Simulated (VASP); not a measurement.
Set up this calculation in VASP 6.6.1, as the native input.

```
Task                   : single point
Functional             : PBE
Potentials or basis    : VASP PAW PBE potentials, release 64 (C)
Cutoff                 : 600 eV
k mesh                 : 18 × 18 × 18
Occupations            : gaussian, width 0.02 eV
Spin                   : no spin polarisation
Dipole correction      : no
Further INCAR settings : ALGO = Normal; EDIFF = 1e-06; NBANDS = 11
```

The structure of C lies in POSCAR:

```
C
1.0
    0.0000000000      1.7777059803      1.7777059803
    1.7777059803      0.0000000000      1.7777059803
    1.7777059803      1.7777059803      0.0000000000
C
2
Direct
    0.0000000000      0.0000000000      0.0000000000
    0.2500000000      0.2500000000      0.2500000000
```

The input as run:

INCAR

```
  ALGO = Normal
  EDIFF = 1E-6
  ENCUT = 600
  GGA = PE
  GGA_COMPAT = False
  ISIF = 2
  ISMEAR = 0
  LASPH = True
  LCHARG = True
  LELF = True
  LREAL = False
  LVHAR = True
  LWAVE = False
  NBANDS = 11
  NELM = 120
  PREC = Accurate
  SIGMA = 0.02
```

KPOINTS

```
k-points
0
Gamma
  18 18 18
```

Potentials or basis: VASP PAW PBE potentials, release 64 (C).

The run is started by

```bash
$ cat potpaw_PBE.64/C/POTCAR > POTCAR
$ mpirun -np 1 vasp_std > vasp.out
```

Results of the run:

| Property | Result |
| --- | --- |
| Pressure | 6.1 GPa |
| Band gap on the k mesh | 4.17 eV (least direct gap 5.62 eV) |

Caveat: the cell stands under pressure.

It took 21 s on 1 thread of Intel Xeon 8481C, on a shared host, peak memory 0.14 GiB.
